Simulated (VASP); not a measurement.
# GaAs in VASP: single point with PBEsol

Aim: the single point of GaAs with PBEsol.

Everything below comes from runs of VASP 6.6.1. Logs are shortened: lines on timing, memory, paths and dates and some standing lists are left out, and cuts for length are marked.

### 1 The cell of the first run

The typed cell holds 2 atoms: a = 3.846 Å, b = 5.438 Å, c = 3.912 Å, α = 134.03°, β = 60.56°, γ = 90.00°.

### 2 Single point, PBEsol

Contents of INCAR:

```
SYSTEM = GaAs
PREC = Accurate ; ENCUT = 500
EDIFF = 1E-6 ; ISMEAR = -5
SIGMA = 0.02 ; LREAL = .FALSE.
LASPH = .TRUE. ; NELM = 120
ALGO = Normal ; ISIF = 2
LWAVE = .FALSE. ; LCHARG = .FALSE.
GGA = PS ; NBANDS = 16
GGA_COMPAT = .FALSE.
```

Contents of KPOINTS:

```
regular mesh
0
G
  9 7 16
  0 0 0
```

Contents of POSCAR:

```
GaAs
1.0
    3.8455650107     -0.0000000010     -0.0000801217
   -0.0000000014      5.4384501927     -0.0001308749
    1.9227387962     -2.7192755829      2.0529978685
Ga As
1 1
Direct
    0.0000153746      0.0055162964     -0.0000160407
    0.4999846254      0.7444837036      0.0000160407
```

Potentials or basis: VASP PAW PBE potentials, release 64 (Ga_d, As).

Command:

```sh
$ cat potpaw_PBE.64/Ga_d/POTCAR potpaw_PBE.64/As/POTCAR > POTCAR
$ mpirun -np 1 vasp_std > vasp.out
```

OUTCAR:

```text
SYSTEM = GaAs
   PREC = Accurate
   ENCUT = 500
   EDIFF = 1E-6
   ISMEAR = -5
   LREAL = .FALSE.
   LASPH = .TRUE.
   NELM = 120
   ISIF = 2
   GGA = PS

 ion  position               nearest neighbor table
   1  0.000  0.006  1.000-   2 2.39   2 2.39   2 2.43   2 2.43
   2  0.500  0.744  0.000-   1 2.39   1 2.39   1 2.43   1 2.43

  LATTYP: Found a triclinic cell.
 ALAT       =     6.6995712732
 B/A-ratio  =     0.5740016569
 C/A-ratio  =     0.6128668266
 COS(alpha) =     0.0000421258
 COS(beta)  =     0.3064894325
 COS(gamma) =     0.8610153942

  Lattice vectors:

 A1 = (   5.7683912252,   2.7192755809,  -2.0531581119)
 A2 = (   3.8455650107,  -0.0000000010,  -0.0000801217)
 A3 = (   0.0000874197,   0.0001009721,  -4.1059449838)

Analysis of symmetry for initial positions (statically):
=====================================================================
 Subroutine PRICEL returns:
 Original cell was already a primitive cell.

 Routine SETGRP: Setting up the symmetry group for a
 triclinic supercell.

 Subroutine GETGRP returns: Found  1 space group operations
 (whereof  1 operations were pure point group operations)
 out of a pool of  2 trial point group operations.

The static configuration has the point symmetry C_1 .

Analysis of symmetry for dynamics (positions and initial velocities):
=====================================================================
 Subroutine PRICEL returns:
 Original cell was already a primitive cell.

 Routine SETGRP: Setting up the symmetry group for a
 triclinic supercell.

 Subroutine GETGRP returns: Found  1 space group operations
 (whereof  1 operations were pure point group operations)
 out of a pool of  2 trial point group operations.

The dynamic configuration has the point symmetry C_1 .

 Subroutine INISYM returns: Found  1 space group operations
 (whereof  1 operations are pure point group operations),
 and found     1 'primitive' translations

----------------------------------------------------------------------------------------

                                     Primitive cell

  volume of cell :      42.9357

  direct lattice vectors                    reciprocal lattice vectors
[... 76 lines left out ...]
   ions per type =               1   1
   NGX,Y,Z   is equivalent  to a cutoff of  12.10, 12.23, 12.75 a.u.
   NGXF,Y,Z  is equivalent  to a cutoff of  24.21, 24.45, 25.50 a.u.
 SYSTEM =  GaAs
   PREC   = accura    normal or accurate (medium, high low for compatibility)
   ISTART =      0    job   : 0-new  1-cont  2-samecut
   ICHARG =      2    charge: 1-file 2-atom 10-const
   ISPIN  =      1    spin polarized calculation?
   LNONCOLLINEAR =      F non collinear calculations
   LSORBIT =      F    spin-orbit coupling
   LASPH  =      T    aspherical Exc in radial PAW
   ENCUT  =  500.0 eV  36.75 Ry    6.06 a.u.   7.01  9.92  7.13*2*pi/ulx,y,z
   NELM   =    120;   NELMIN=  2; NELMDL= -5     # of ELM steps
   EDIFF  = 0.1E-05   stopping-criterion for ELM
   LREAL  =      F    real-space projection
[... 7 lines left out ...]
   TEBEG  =    0.0;   TEEND  =   0.0 temperature during run
   PSTRESS=    0.0 pullay stress
   NELECT =      18.0000    total number of electrons
   NUPDOWN=      -1.0000    fix difference up-down
   EMIN   =  10.00;   EMAX   =-10.00  energy-range for DOS
   EFERMI =   0.00;   METHOD = LEGACY
   ISMEAR =    -5;   SIGMA  =   0.02  broadening in eV -4-tet -1-fermi 0-gaus
   EFERMI_NEDOS =   21; number of points for ismear=-14 and -15
   IALGO  =     38    algorithm
   IMIX   =      4    mixing-type and parameters
     AMIX     =   0.40;   BMIX     =  1.00
     AMIX_MAG =   1.60;   BMIX_MAG =  1.00
  volume/ion in A,a.u.               =      21.47       144.87
  Fermi-wavevector in a.u.,A,eV,Ry     =   1.225254  2.315395 20.425716  1.501248
  Thomas-Fermi vector in A             =   2.360299
   LORBIT       =      0    0 simple, 1 ext, 2 COOP (PROOUT), +10 PAW based schemes
   GGA     = PS    functional components
   LHFCALC =     F    Hartree Fock is set to
   AEXX    =    0.0000 exact exchange contribution
   IVDW    =     0    specifies the selected vdW correction
   LEPSILON=     F    determine dielectric tensor
   LRPA    =     F    only Hartree local field effects (RPA)
 non-spin polarized calculation
 Fermi weights with tetrahedron method with Bloechl corrections
  energy-cutoff  :      500.00
  volume of cell :       42.94
 maximum number of plane-waves:      1106
   NGX = 13   NGY = 19   NGZ = 15

 number of electron      17.9999996 magnetization

 Free energy of the ion-electron system (eV)
  ---------------------------------------------------
  ext. energy  EPLUGINS =         0.00000000
  ---------------------------------------------------
  free energy    TOTEN  =        -9.02157016 eV

  energy without entropy =       -9.02157016  energy(sigma->0) =       -9.02157016

 E-fermi :   4.6365     XC(G=0): -10.0076

 val. band max:        4.5317439029   @ k =   0.0000   0.0000   0.0000
 cond. band min:       4.9628653557   @ k =   0.0000   0.0000   0.5000
 fundamental gap:      0.4311214528
 Fermi energy:         4.6365274153

 k-point     1 :       0.0000    0.0000    0.0000
  band No.  band energies     occupation
      1     -10.5828      2.00000
      2     -10.5823      2.00000
      3     -10.5753      2.00000
      4     -10.4908      2.00000
      5     -10.4850      2.00000
      6      -8.8293      2.00000
[... 433 lines left out ...]
      3     -10.5558      2.00000
      4     -10.4925      2.00000
      5     -10.4779      2.00000
      6      -7.1613      2.00000
[... 8 lines left out ...]
     15      15.1908      0.00000
     16      15.9750      0.00000

 [... further k-points ...]

------------------------ aborting loop because EDIFF is reached ----------------------------------------

  FORCE on cell =-STRESS in cart. coord.  units (eV):
  Direction    XX          YY          ZZ          XY          YZ          ZX
  --------------------------------------------------------------------------------------
  -------------------------------------------------------------------------------------
  Total        2.0302167      1.4595447      0.0500262     -0.0003158     -0.0001477     -0.0002742
  in kB       75.7590510     54.4640001      1.8667639     -0.0117829     -0.0055106     -0.0102322
  external PRESSURE =      44.0299383 kB  Pullay stress =       0.0000000 kB

 VOLUME and BASIS-vectors are now :
 -----------------------------------------------------------------------------
  energy-cutoff  :      500.00
  volume of cell :       42.94
      direct lattice vectors                 reciprocal lattice vectors
     3.845565011 -0.000000001 -0.000080122     0.260034737 -0.000005861 -0.243543757
    -0.000000001  5.438450193 -0.000130875     0.000005074  0.183881775  0.243553816
     1.922738796 -2.719275583  2.052997868     0.000010149  0.000011722  0.487098588

 POSITION                                       TOTAL-FORCE (eV/Angst)
 -----------------------------------------------------------------------------------
      1.92277     -2.68923      2.05296        -0.000050     -0.001598      0.000028
      1.92275      4.04879     -0.00010         0.000050      0.001598     -0.000028
 -----------------------------------------------------------------------------------
    total drift:                               -0.000076     -0.000301      0.000008

  FREE ENERGIE OF THE ION-ELECTRON SYSTEM (eV)
  ---------------------------------------------------
  free  energy   TOTEN  =        -9.0215701613 eV

  energy  without entropy=       -9.0215701613  energy(sigma->0) =       -9.02157016
```

OSZICAR:

```text
N       E                     dE             d eps       ncg     rms          rms(c)
DAV:   1     0.806264322679E+02    0.80626E+02   -0.88036E+03 16720   0.154E+03
DAV:   2    -0.295035798322E+01   -0.83577E+02   -0.80074E+02 18520   0.305E+02
DAV:   3    -0.915105281366E+01   -0.62007E+01   -0.61809E+01 19736   0.651E+01
DAV:   4    -0.924043399131E+01   -0.89381E-01   -0.89369E-01 19792   0.862E+00
DAV:   5    -0.924165920082E+01   -0.12252E-02   -0.12252E-02 20528   0.914E-01    0.311E+00
DAV:   6    -0.906028027653E+01    0.18138E+00   -0.23207E-01 25072   0.979E+00    0.184E+00
DAV:   7    -0.902316934314E+01    0.37111E-01   -0.69270E-02 24256   0.226E+00    0.542E-01
DAV:   8    -0.902139330641E+01    0.17760E-02   -0.10432E-02 19832   0.116E+00    0.131E-01
DAV:   9    -0.902152861344E+01   -0.13531E-03   -0.74369E-04 19952   0.317E-01    0.412E-02
DAV:  10    -0.902155273434E+01   -0.24121E-04   -0.60790E-05 22976   0.844E-02    0.217E-02
DAV:  11    -0.902157018680E+01   -0.17452E-04   -0.20646E-05 18800   0.503E-02    0.368E-03
DAV:  12    -0.902157016132E+01    0.25479E-07   -0.12021E-06 16408   0.176E-02
   1 F= -.90215702E+01 E0= -.90215702E+01  d E =0.000000E+00
```

It took 12 min on 1 thread of Oxide Virtual Turin-like, shared host; peak memory 0.43 GiB.

Results:

```yaml
Free_energy: -9.0216 eV
Pressure: 4.4 GPa
Band_gap_on_the_k_mesh: 0.43 eV (least direct gap 0.50 eV)
```

Stress tensor (GPa, compression positive):
```
7.58 0.00 0.00
0.00 5.45 0.00
0.00 0.00 0.19
```

Caveat: the stress differs along the axes, from 0 to 8 GPa; semilocal functionals underestimate gaps, and a narrow one can read as zero; the PAW data sets were made with another functional, which shifts forces and pressure a little. A k mesh can miss the band edges.
